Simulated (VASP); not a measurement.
A run of VASP 6.6.1 is set up as follows.

The input POSCAR:

```
AsH
1.0
    0.0000000000      2.4438430000      2.4438430000
    2.4438430000      0.0000000000      2.4438430000
    2.4438430000      2.4438430000      0.0000000000
H As
1 1
Direct
    0.0000000000      0.0000000000      0.0000000000
    0.5000000000      0.5000000000      0.5000000000
```

INCAR.step1

```
SYSTEM = AsH
PREC = Accurate
ENCUT = 550
ISMEAR = 0
SIGMA = 0.0209
LREAL = .FALSE.
LASPH = .TRUE.
NELM = 120
GGA = PE
ALGO = Normal
EDIFF = 1E-5
LWAVE = .TRUE.
LCHARG = .FALSE.
GGA_COMPAT = .FALSE.
IBRION = 2
ISIF = 3
EDIFFG = -0.005
NELMIN = 4
NSW = 100
```

The input INCAR.step2:

```
SYSTEM = AsH
PREC = Accurate
ENCUT = 550
EDIFF = 1E-7
ISMEAR = 0
SIGMA = 0.0209
LREAL = .FALSE.
LASPH = .TRUE.
NELM = 120
ALGO = Normal
ISIF = 3
LWAVE = .FALSE.
LCHARG = .FALSE.
METAGGA = R2SCAN
LMIXTAU = .TRUE.
IBRION = 2
NSW = 60
EDIFFG = -0.03
ISTART = 1
GGA_COMPAT = .FALSE.
NELMIN = 4
```

KPOINTS

```
Automatic mesh
0
G
  10 10 10
  0 0 0
```

Potentials or basis: VASP PAW PBE potentials, release 64 (H, As).

The run is started by

```sh
$ cat potpaw_PBE.64/H/POTCAR potpaw_PBE.64/As/POTCAR > POTCAR
$ cp INCAR.step1 INCAR
$ mpirun -np 1 vasp_std > vasp.out
$ cp INCAR.step2 INCAR
$ mpirun -np 1 vasp_std > vasp.out
```

Estimate the band gap on the k mesh.

zero (bands 3 and 4 overlap by 7.42 eV).

Estimate the relaxed volume.

11.02 Å³/atom.

What does it give for the relaxed cell?

a = 3.147 Å, b = 3.147 Å, c = 3.147 Å, α = 60.00°, β = 60.00°, γ = 60.00°.

Final structure:
```cif
data_structure
_symmetry_space_group_name_H-M 'P 1'
_symmetry_Int_Tables_number 1
_cell_length_a 3.1472
_cell_length_b 3.1472
_cell_length_c 3.1472
_cell_angle_alpha 60.000
_cell_angle_beta 60.000
_cell_angle_gamma 60.000
_cell_volume 22.04
loop_
_atom_site_label
_atom_site_type_symbol
_atom_site_fract_x
_atom_site_fract_y
_atom_site_fract_z
_atom_site_occupancy
H1 H 0.00000 0.00000 0.00000 1
As1 As 0.50000 0.50000 0.50000 1
```

Caveat: the volume moved by over 15 % at a fixed basis, so the end points are rough; the PAW data sets were made with another functional, which shifts forces and pressure a little.

Time and hardware: the r2SCAN cell relaxation behind this (2 atoms in its input) took 9.4 min of wall time on one MPI rank of Intel Xeon 8259CL. The host was shared with other jobs.
